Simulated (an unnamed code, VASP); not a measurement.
One calculation of Nb5N, two programs

INCAR

```
PREC = Accurate
ENCUT = 600
EDIFF = 1E-6
ISMEAR = 0
SIGMA = 0.1
LREAL = False
LASPH = True
NELM = 80
ALGO = Normal
ISIF = 3
LWAVE = False
LCHARG = False
GGA = PE
IBRION = 2
NSW = 90
EDIFFG = -0.04
```

Contents of KPOINTS:

```
Automatic mesh
0
Gamma
  6 6 2
```

The input POSCAR:

```
Nb5N
1.0
    3.8917640000      0.0000000000      0.0000000000
   -1.9458820000      3.3703664900      0.0000000000
    0.0000000000      0.0000000000      7.8681338600
Nb N
5 1
Direct
    0.6666666700      0.3333333300      0.0000000000
    0.0000000000      0.0000000000      0.8150023500
    0.0000000000      0.0000000000      0.1849976500
    0.6666666700      0.3333333300      0.3554226500
    0.6666666700      0.3333333300      0.6445773500
    0.0000000000      0.0000000000      0.0000000000
```

Input for the unnamed code:

```yaml
crystal:
  lattice:
    - [3.891764, 0.0, 0.0]
    - [-1.945882, 3.37036649, 0.0]
    - [0.0, 0.0, 7.86813386]
  atoms:
    - { symbol: Nb, position: [0.66666667, 0.33333333, 0.0] }
    - { symbol: Nb, position: [0.0, 0.0, 0.81500235] }
    - { symbol: Nb, position: [0.0, 0.0, 0.18499765] }
    - { symbol: Nb, position: [0.66666667, 0.33333333, 0.35542265] }
    - { symbol: Nb, position: [0.66666667, 0.33333333, 0.64457735] }
    - { symbol: "N", position: [0.0, 0.0, 0.0] }
basis:
  ecutwfc: 420
kpoints:
  mp_grid: { grid: [6, 6, 2] }
hamiltonian:
  xc: pbe
scf:
  occupations: { method: gaussian, width: 0.1 }
  lower_state_search: "off"
output:
  forces: true
  stress: true
  eigenvalues: true
relax:
  adjacent_minimum: "off"
  f_tol: 0.04
  max_steps: 70
  cell: { stress_tol: 0.4 }
```

Alike in both runs: task relaxation of cell and atoms; functional PBE; k mesh 6 × 6 × 2; occupations gaussian, width 0.1 eV; no spin polarisation.

|  | VASP | unnamed code |
| --- | --- | --- |
| version | VASP 6.6.1 | unnamed code |
| potentials or method | VASP PAW PBE potentials, release 64 (Nb_sv, N), cutoff 600 eV | scalar-relativistic, plane waves, PAW |
| valence electrons in the cell | 70 | 70 |

The unnamed code gave:

| Item | Value |
| --- | --- |
| gap on the k mesh at the Fermi level, each at its own relaxed structure (eV) | none |
| relaxed volume (Å³/atom) | 18.07 |
| relaxed length of the cell vector where the two differ most in proportion (Å) | 11.234 |

Estimate VASP's values.

gap on the k mesh at the Fermi level, each at its own relaxed structure (eV): none; relaxed volume (Å³/atom): 20.97; relaxed length of the cell vector where the two differ most in proportion (Å): 8.071.

A gap of «none» marks a metal or a gap that the smearing closes. One of these differences is far larger than is usual between the two programs; its cause wasn't traced.

The k mesh is coarse, so the values compare programs but aren't converged. Noted on VASP's run: the volume moved by over 15 %.

Cost of the runs:

- unnamed code: 91 s of wall time on 1 thread of an Arm Neoverse V1, started by `dft run input.yaml --threads 1 --pin off --max-ram 2560MiB --backend cpu --events-out ev --progress --plain --runs-dir out`.

Each time is that of a single run on a host shared with other jobs, which can slow it. The unnamed code's time covers its whole relaxation, of 15 steps. The unnamed code was a development build.
